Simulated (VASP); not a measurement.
# SnTe (Fm-3m) in VASP: further runs, part 2 of 2

VASP 6.6.1. Earlier steps stand in the parts before.

## Step 3: Vibrations by perturbation theory, PBEsol

INCAR reads:

```
PREC = Accurate ; ENCUT = 520
EDIFF = 1E-8 ; ISMEAR = 0
SIGMA = 0.01 ; LREAL = False
LASPH = True ; NELM = 80
ALGO = Normal ; ISIF = 2
LWAVE = False ; LCHARG = True
GGA = PS ; IBRION = 8
NSW = 1 ; LEPSILON = True
```

KPOINTS reads:

```
Automatic mesh
0
Gamma
  6 6 6
```

POSCAR reads:

```
SnTe
1.0
    0.0000000000      3.1508500000      3.1508500000
    3.1508500000      0.0000000000      3.1508500000
    3.1508500000      3.1508500000      0.0000000000
Te Sn
1 1
Direct
    0.5000000000      0.5000000000      0.5000000000
    0.0000000000      0.0000000000      0.0000000000
```

Potentials or basis: VASP PAW PBE potentials, release 64 (Te, Sn_d).

On the command line:

```sh
$ cat potpaw_PBE.64/Te/POTCAR potpaw_PBE.64/Sn_d/POTCAR > POTCAR
$ mpirun -np 1 vasp_std > vasp.out
```

OUTCAR:

```text
PREC = Accurate
   ENCUT = 520
   EDIFF = 1E-8
   ISMEAR = 0
   LREAL = False
   LASPH = True
   NELM = 80
   ISIF = 2
   GGA = PS
   IBRION = 8
   NSW = 1
   LEPSILON = True

 ion  position               nearest neighbor table
   1  0.500  0.500  0.500-   2 3.15   2 3.15   2 3.15   2 3.15   2 3.15   2 3.15
   2  0.000  0.000  0.000-   1 3.15   1 3.15   1 3.15   1 3.15   1 3.15   1 3.15

  LATTYP: Found a face centered cubic cell.
 ALAT       =     6.3017000000

  Lattice vectors:

 A1 = (   0.0000000000,   3.1508500000,   3.1508500000)
 A2 = (   3.1508500000,   0.0000000000,   3.1508500000)
 A3 = (   3.1508500000,   3.1508500000,   0.0000000000)

Analysis of symmetry for initial positions (statically):
[... 33 lines left out ...]
                                     Primitive cell

  volume of cell :      62.5624

  direct lattice vectors                    reciprocal lattice vectors
     0.000000000  3.150850000  3.150850000    -0.158687338  0.158687338  0.158687338
     3.150850000  0.000000000  3.150850000     0.158687338 -0.158687338  0.158687338
     3.150850000  3.150850000  0.000000000     0.158687338  0.158687338 -0.158687338

  length of vectors
     4.455974803  4.455974803  4.455974803     0.274854533  0.274854533  0.274854533

  position of ions in fractional coordinates (direct lattice)
     0.500000000  0.500000000  0.500000000
     0.000000000  0.000000000  0.000000000

  ion indices of the primitive-cell ions
   primitive index   ion index
                 1           1
                 2           2

----------------------------------------------------------------------------------------
[... 487 lines left out ...]
          XX          YY          ZZ          XY          YZ          ZX
  --------------------------------------------------------------------------------
  x     0.00000     0.00000     0.00000     0.00000     0.00000     0.00000
  y     0.00000     0.00000     0.00000     0.00000     0.00000     0.00000
  z     0.00000     0.00000     0.00000     0.00000     0.00000     0.00000

 BORN EFFECTIVE CHARGES (including local field effects) (in |e|, cummulative output)
 ---------------------------------------------------------------------------------
 ion    1
    1   -13.61800     0.00000     0.00000
    2     0.00000   -13.61800     0.00000
    3     0.00000     0.00000   -13.61800
 ion    2
    1    13.61800     0.00000     0.00000
    2     0.00000    13.61800     0.00000
    3     0.00000     0.00000    13.61800

 INTERNAL STRAIN TENSOR FOR ION    2 for displacements in x,y,z  (eV/Angst):
          X           Y           Z          XY          YZ          ZX
  --------------------------------------------------------------------------------
  x     0.00000     0.00000     0.00000     0.00000     0.00000     0.00000
  y     0.00000     0.00000     0.00000     0.00000     0.00000     0.00000
  z     0.00000     0.00000     0.00000     0.00000     0.00000     0.00000

 SECOND DERIVATIVES (NOT SYMMETRIZED)
 ------------------------------------
               1X          1Y          1Z          2X          2Y          2Z
  1X     0.647694    0.000000    0.000000   -0.647694    0.000000    0.000000
  1Y     0.000000    0.647694    0.000000    0.000000   -0.647694    0.000000
  1Z     0.000000    0.000000    0.647694    0.000000    0.000000   -0.647694
  2X    -0.654729    0.000000    0.000000    0.654729    0.000000    0.000000
  2Y     0.000000   -0.654729    0.000000    0.000000    0.654729    0.000000
  2Z     0.000000    0.000000   -0.654729    0.000000    0.000000    0.654729

 Eigenvectors and eigenvalues of the dynamical matrix
 ----------------------------------------------------

   1 f  =    0.004342 THz     0.027279 2PiTHz    0.144818 cm-1     0.017955 meV
             X         Y         Z           dx          dy          dz
      3.150850  3.150850  3.150850     0.000000   -0.721625    0.000000
      0.000000  0.000000  0.000000     0.000000   -0.692284    0.000000
[... 21 lines left out ...]
   6 f/i=    1.608895 THz    10.108983 2PiTHz   53.666949 cm-1     6.653851 meV
             X         Y         Z           dx          dy          dz
      3.150850  3.150850  3.150850    -0.692284    0.000000    0.000000
      0.000000  0.000000  0.000000     0.721625    0.000000    0.000000

--------------------------------------------------------------------------------------------------------

 MACROSCOPIC STATIC DIELECTRIC TENSOR IONIC CONTRIBUTION
 ------------------------------------------------------
           0.000000     0.000000     0.000000
           0.000000     0.000000     0.000000
           0.000000     0.000000     0.000000
 ------------------------------------------------------

 ELASTIC MODULI CONTR FROM IONIC RELAXATION (kBar)
 Direction    XX          YY          ZZ          XY          YZ          ZX
 --------------------------------------------------------------------------------
 XX           0.0000      0.0000      0.0000      0.0000      0.0000      0.0000
 YY           0.0000      0.0000      0.0000      0.0000      0.0000      0.0000
 ZZ           0.0000      0.0000      0.0000      0.0000      0.0000      0.0000
 XY           0.0000      0.0000      0.0000      0.0000      0.0000      0.0000
 YZ           0.0000      0.0000      0.0000      0.0000      0.0000      0.0000
 ZX           0.0000      0.0000      0.0000      0.0000      0.0000      0.0000
 --------------------------------------------------------------------------------

 PIEZOELECTRIC TENSOR IONIC CONTR  for field in x, y, z        (C/m^2)
          XX          YY          ZZ          XY          YZ          ZX
  --------------------------------------------------------------------------------
  x     0.00000     0.00000     0.00000     0.00000     0.00000     0.00000
  y     0.00000     0.00000     0.00000     0.00000     0.00000     0.00000
  z     0.00000     0.00000     0.00000     0.00000     0.00000     0.00000
```

Wall time 3.1 min (1 thread of Intel Xeon 6975P-C (Granite Rapids), shared host); peak memory 0.29 GiB.

Results:

```
Electronic dielectric tensor (diagonal)                 : 200.99
Born charges (mean of the diagonal)                     : Te -13.62; Sn +13.62 e
Highest phonon frequency at Γ, LO-TO splitting left out : 0 cm⁻¹
Most unstable mode                                      : 54i cm⁻¹
```

Phonon frequencies in cm⁻¹ (negative: imaginary):
```
              q point        frequencies
(0.000, 0.000, 0.000)  -54 -54 -54 0 0 0
```

Electronic dielectric tensor:
```
200.99   0.00   0.00
  0.00 200.99   0.00
  0.00   0.00 200.99
```

Born effective charge tensors (e):
atom 1, Te
```
-13.62   0.00   0.00
  0.00 -13.62   0.00
  0.00   0.00 -13.62
```
atom 2, Sn
```
13.62  0.00  0.00
 0.00 13.62  0.00
 0.00  0.00 13.62
```

Caveat: some modes are imaginary; the PAW data sets were made with another functional, which shifts forces and pressure a little; spin-orbit coupling is left out, which moves the levels of the heavy elements.

## Step 4: Elastic constants, LDA

INCAR reads:

```
  PREC = Accurate
  ENCUT = 600
  EDIFF = 1E-8
  ISMEAR = 0
  SIGMA = 0.01
  LREAL = F
  LASPH = T
  NELM = 60
  ALGO = Normal
  ISIF = 3
  LWAVE = F
  LCHARG = F
  NBANDS = 17
  IBRION = 6
  NFREE = 2
  POTIM = 0.015
  NSW = 1
```

KPOINTS is that of step 3.

POSCAR is that of step 3.

Potentials or basis: VASP PAW LDA potentials, release 64 (Te, Sn_d).

On the command line:

```sh
$ cat potpaw_LDA.64/Te/POTCAR potpaw_LDA.64/Sn_d/POTCAR > POTCAR
$ mpirun -np 1 vasp_std > vasp.out
```

OUTCAR:

```text
PREC = Accurate
   ENCUT = 600
   EDIFF = 1E-8
   ISMEAR = 0
   LREAL = F
   LASPH = T
   NELM = 60
   ISIF = 3
   IBRION = 6
   NFREE = 2
   POTIM = 0.015
   NSW = 1

 ion  position               nearest neighbor table
   1  0.500  0.500  0.500-   2 3.15   2 3.15   2 3.15   2 3.15   2 3.15   2 3.15
   2  0.000  0.000  0.000-   1 3.15   1 3.15   1 3.15   1 3.15   1 3.15   1 3.15

  LATTYP: Found a face centered cubic cell.
 ALAT       =     6.3017000000

  Lattice vectors:

 A1 = (   0.0000000000,   3.1508500000,   3.1508500000)
 A2 = (   3.1508500000,   0.0000000000,   3.1508500000)
 A3 = (   3.1508500000,   3.1508500000,   0.0000000000)

Analysis of symmetry for initial positions (statically):
[... 33 lines left out ...]
                                     Primitive cell

  volume of cell :      62.5624

  direct lattice vectors                    reciprocal lattice vectors
     0.000000000  3.150850000  3.150850000    -0.158687338  0.158687338  0.158687338
     3.150850000  0.000000000  3.150850000     0.158687338 -0.158687338  0.158687338
     3.150850000  3.150850000  0.000000000     0.158687338  0.158687338 -0.158687338

  length of vectors
     4.455974803  4.455974803  4.455974803     0.274854533  0.274854533  0.274854533

  position of ions in fractional coordinates (direct lattice)
     0.500000000  0.500000000  0.500000000
     0.000000000  0.000000000  0.000000000

  ion indices of the primitive-cell ions
   primitive index   ion index
                 1           1
                 2           2

[... 798 lines left out ...]
  Total       -0.5794141     -0.5812707     -0.5812707      0.0000000      0.0000000      0.0000000
  in kB      -14.8383799    -14.8859260    -14.8859260      0.0000000      0.0000000      0.0000000
  external PRESSURE =     -14.8700773 kB  Pullay stress =       0.0000000 kB
[... 17 lines left out ...]
  FREE ENERGIE OF THE ION-ELECTRON SYSTEM (eV)
  ---------------------------------------------------
  free  energy   TOTEN  =        -8.8254516957 eV

  energy  without entropy=       -8.8254516957  energy(sigma->0) =       -8.82545170

 INTERNAL STRAIN TENSORS FROM STRAINED CELLS
 ============================================

 INTERNAL STRAIN TENSOR FOR ION    1 for displacements in x,y,z  (eV/Angst):
          X           Y           Z          XY          YZ          ZX
  --------------------------------------------------------------------------------
  x     0.00000    -0.00000     0.00000     0.00000    -0.00000     0.00000
  y    -0.00000     0.00000     0.00000    -0.00000     0.00000     0.00000
  z     0.00000     0.00000    -0.00000    -0.00000     0.00000    -0.00000

 INTERNAL STRAIN TENSORS FROM DISPLACED ATOMS
 ============================================

 INTERNAL STRAIN TENSOR FOR ION    1 for displacements in x,y,z  (eV/Angst):
          X           Y           Z          XY          YZ          ZX
  --------------------------------------------------------------------------------
  x     0.00000     0.00000     0.00000     0.00000     0.00000     0.00000
  y     0.00000     0.00000     0.00000     0.00000     0.00000     0.00000
  z     0.00000     0.00000     0.00000     0.00000     0.00000     0.00000

 INTERNAL STRAIN TENSOR FOR ION    2 for displacements in x,y,z  (eV/Angst):
          X           Y           Z          XY          YZ          ZX
  --------------------------------------------------------------------------------
  x     0.00000     0.00000     0.00000     0.00000     0.00000     0.00000
  y     0.00000     0.00000     0.00000     0.00000     0.00000     0.00000
  z     0.00000     0.00000     0.00000     0.00000     0.00000     0.00000

 Eigenvectors and eigenvalues of the dynamical matrix
 ----------------------------------------------------

   1 f  =    0.000647 THz     0.004065 2PiTHz    0.021581 cm-1     0.002676 meV
             X         Y         Z           dx          dy          dz
      3.150850  3.150850  3.150850    -0.712694   -0.096194   -0.023198
      0.000000  0.000000  0.000000    -0.687862   -0.092842   -0.022390
[... 21 lines left out ...]
   6 f/i=    2.008003 THz    12.616656 2PiTHz   66.979777 cm-1     8.304430 meV
             X         Y         Z           dx          dy          dz
      3.150850  3.150850  3.150850    -0.332114    0.599708    0.111025
      0.000000  0.000000  0.000000     0.344103   -0.621357   -0.115033

--------------------------------------------------------------------------------------------------------

 ELASTIC MODULI CONTR FROM IONIC RELAXATION (kBar)
 Direction    XX          YY          ZZ          XY          YZ          ZX
 --------------------------------------------------------------------------------
 XX           0.0000      0.0000      0.0000      0.0000      0.0000      0.0000
 YY           0.0000      0.0000      0.0000      0.0000      0.0000      0.0000
 ZZ           0.0000      0.0000      0.0000      0.0000      0.0000      0.0000
 XY           0.0000      0.0000      0.0000      0.0000      0.0000      0.0000
 YZ           0.0000      0.0000      0.0000      0.0000      0.0000      0.0000
 ZX           0.0000      0.0000      0.0000      0.0000      0.0000      0.0000
 --------------------------------------------------------------------------------

 TOTAL ELASTIC MODULI (kBar)
 Direction    XX          YY          ZZ          XY          YZ          ZX
 --------------------------------------------------------------------------------
 XX        1210.6415    103.1031    103.1031     -0.0000      0.0000      0.0000
 YY         103.1031   1210.6415    103.1031      0.0000      0.0000      0.0000
 ZZ         103.1031    103.1031   1210.6415      0.0000      0.0000      0.0000
 XY          -0.0000      0.0000      0.0000    139.5408      0.0000      0.0000
 YZ           0.0000      0.0000      0.0000      0.0000    139.5408      0.0000
 ZX           0.0000      0.0000      0.0000      0.0000      0.0000    139.5408
 --------------------------------------------------------------------------------
```

stdout:

```text
POSCAR found type information on POSCAR TeSn
 POSCAR found :  2 types and       2 ions
 scaLAPACK will be used
 LDA part: xc-table for (Slater(with rela. corr.)+CA(PZ))
 , standard interpolation
 POSCAR, INCAR and KPOINTS ok, starting setup
 FFT: planning ... GRIDC
 FFT: planning ... GRID_SOFT
 FFT: planning ... GRID
 WAVECAR not read
 entering main loop
 Found     2 degrees of freedom:
 Adding 6 more for cell shape distortion
 Finite differences POTIM= 0.01500 DOF=   8
 bond charge predicted
 Finite differences progress:
 bond charge predicted
 Finite differences progress:
 bond charge predicted
 Finite differences progress:
 bond charge predicted
 Finite differences progress:
 bond charge predicted
 Finite differences progress:
 bond charge predicted
 Finite differences progress:
 bond charge predicted
 Finite differences progress:
 bond charge predicted
 Finite differences progress:
 bond charge predicted
 Finite differences progress:
 bond charge predicted
 Finite differences progress:
 bond charge predicted
 Finite differences progress:
 bond charge predicted
 Finite differences progress:
 bond charge predicted
 Finite differences progress:
 bond charge predicted
 Finite differences progress:
 bond charge predicted
 Finite differences progress:
 bond charge predicted
 Finite differences progress:
```

Run time: 9.1 min. Hardware: 1 thread of Intel Xeon 6975P-C, shared host; peak memory 0.31 GiB.

Results:

```
Elastic constants C11, C12, C44                         : 120, 9, 14 GPa
Voigt bulk modulus                                      : 46 GPa
Highest phonon frequency at Γ, LO-TO splitting left out : 0 cm⁻¹
Most unstable mode                                      : 67i cm⁻¹
```

Phonon frequencies in cm⁻¹ (negative: imaginary):
```
              q point        frequencies
(0.000, 0.000, 0.000)  -67 -67 -67 0 0 0
```

Elastic tensor in Voigt notation (GPa, in the Cartesian axes of the cell as first typed):
```
120   9   9   0   0   0
  9 120   9   0   0   0
  9   9 120   0   0   0
  0   0   0  14   0   0
  0   0   0   0  14   0
  0   0   0   0   0  14
```

Clamped-ion elastic tensor (GPa):
```
120   9   9   0   0   0
  9 120   9   0   0   0
  9   9 120   0   0   0
  0   0   0  14   0   0
  0   0   0   0  14   0
  0   0   0   0   0  14
```

On the elastic constants: the cell is under a tension of 1.5 GPa (a pressure of −1.5 GPa), the mean of the first three numbers on the first "in kB" line of OUTCAR. That line isn't among those quoted here. With IBRION = 6, VASP's tables follow a convention in which the nine constants of the upper-left block (C11, C12, …, C33) lack the cell's pressure, while stability, moduli and sound speeds follow from the slopes of stress against strain, which include it. So 1.5 GPa was taken from those nine, and the others, such as C44, are unchanged. That makes C11 120 GPa in place of 121, and the Voigt bulk modulus 46 GPa in place of 47. The table in the OUTCAR excerpt is as VASP printed it.

Caveat: the cell is under stress, which shifts elastic constants; some modes are imaginary; spin-orbit coupling is left out, which moves the levels of the heavy elements.
